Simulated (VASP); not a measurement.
Wanted: the native input for a VASP 6.6.1 run.

```
Task                   : single point
Functional             : r2SCAN
Potentials or basis    : VASP PAW PBE potentials, release 64 (Al, Ni)
Cutoff                 : 660 eV
k mesh                 : 6 × 6 × 6
Occupations            : gaussian, width 0.1 eV
Spin                   : collinear spin, ferromagnetic start
Starting moments       : [0.0, 2.0, 2.0, 2.0] μB
Dipole correction      : no
Further INCAR settings : ALGO = Normal; EDIFF = 1e-06; NBANDS = 28
```

AlNi3:

```
Al Ni
1.0
     3.52305    0.00000    0.00000
     0.00000    3.52305    0.00000
     0.00000    0.00000    3.52305
Al Ni
1 3
Direct
  0.00000 0.00000 0.00000
  0.00000 0.50000 0.50000
  0.50000 0.00000 0.50000
  0.50000 0.50000 0.00000
```

One way to write it, as run:

POSCAR

```
AlNi3
1.0
    3.5230547267      0.0000000000      0.0000000000
    0.0000000000      3.5230547267      0.0000000000
    0.0000000000      0.0000000000      3.5230547267
Al Ni
1 3
Direct
    0.0000000000      0.0000000000      0.0000000000
    0.0000000000      0.5000000000      0.5000000000
    0.5000000000      0.0000000000      0.5000000000
    0.5000000000      0.5000000000      0.0000000000
```

INCAR.step1

```
ALGO = Normal ; EDIFF = 1E-5
ENCUT = 660 ; GGA = PE
GGA_COMPAT = F ; ISMEAR = 0
ISPIN = 2 ; LASPH = T
LCHARG = F ; LMAXMIX = 4
LREAL = F ; LWAVE = T
MAGMOM = 0 2 2 2 ; NBANDS = 28
NELM = 200 ; PREC = Accurate
SIGMA = 0.1
```

INCAR.step2

```
ALGO = Normal ; EDIFF = 1E-6
ENCUT = 660 ; GGA_COMPAT = F
ISIF = 2 ; ISMEAR = 0
ISPIN = 2 ; ISTART = 1
LASPH = T ; LCHARG = F
LMAXMIX = 4 ; LMIXTAU = T
LORBIT = 11 ; LREAL = F
LWAVE = F ; MAGMOM = 0 2 2 2
METAGGA = R2SCAN ; NBANDS = 28
NELM = 200 ; PREC = Accurate
SIGMA = 0.1
```

KPOINTS

```
k-points
0
Gamma
  6 6 6
```

Potentials or basis: VASP PAW PBE potentials, release 64 (Al, Ni).

The run is started by

```bash
$ cat potpaw_PBE.64/Al/POTCAR potpaw_PBE.64/Ni/POTCAR > POTCAR
$ cp INCAR.step1 INCAR
$ mpirun -np 1 vasp_std > vasp.out
$ cp INCAR.step2 INCAR
$ mpirun -np 1 vasp_std > vasp.out
```

Results of the run:

| Quantity | Value |
| --- | --- |
| Pressure | 0.7 GPa |
| Net moment | 0.85 μB per cell |
| Site moments | Al -0.02; Ni +0.32 μB |
| Valence electrons inside the program's atomic spheres | Al 0.83; Ni 9.49 |

Caveat: the PAW data sets were made with another functional, which shifts forces and pressure a little.

Run time: 4.2 min on 1 thread of Intel(R) Xeon(R) Processor (Emerald Rapids), with other jobs on the host, peak memory 0.23 GiB.
